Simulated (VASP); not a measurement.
A run of VASP 6.6.1 is set up as follows.

INCAR

```
  ALGO = Fast
  DIPOL = 0.5 0.5 0.336
  EDIFF = 1E-7
  ENCUT = 520
  GGA = PE
  IDIPOL = 3
  ISIF = 2
  ISMEAR = 0
  ISPIN = 2
  LASPH = T
  LCHARG = T
  LDIPOL = T
  LELF = T
  LORBIT = 11
  LREAL = F
  LVACPOTAV = T
  LVHAR = T
  LWAVE = F
  MAGMOM = 0 0 0 0 0 0 2
  NBANDS = 27
  NELM = 150
  PREC = Accurate
  SIGMA = 0.05
```

Contents of KPOINTS:

```
k-points
0
Gamma
  9 9 1
```

POSCAR

```
Mg3CO3
1.0
    3.0085896345      0.0000000000      0.0000000000
   -1.5042948172      2.6055150530      0.0000000000
    0.0000000000      0.0000000000     23.0789991983
O Mg C
3 3 1
Direct
    0.3333333333      0.6666666667      0.1733177408
    0.0000000000      0.0000000000      0.2797566348
    0.6666666667      0.3333333333      0.3878522578
    0.6666666667      0.3333333333      0.2265371878
    0.3333333333      0.6666666667      0.3281901435
    0.0000000000      0.0000000000      0.4367173425
    0.0000000000      0.0000000000      0.5220763299
```

Potentials or basis: VASP PAW PBE potentials, release 64 (O, Mg, C).

Run with:

```sh
$ cat potpaw_PBE.64/O/POTCAR potpaw_PBE.64/Mg/POTCAR potpaw_PBE.64/C/POTCAR > POTCAR
$ mpirun -np 1 vasp_std > vasp.out
```

(1) Predict the site moments.

(2) Predict the net moment.

## Answers

(1) O -0.00, +0.00, +0.01; Mg -0.00, +0.05 (each value once); C +0.51 μB.

(2) 1.03 μB per cell.

Caveat: a moment this small can come from the mesh or the smearing.

Cost: the PBE single point behind this (7 atoms in its input) took 19 min on one MPI rank of virtual AMD Turin. The host was shared, so the time is rough.
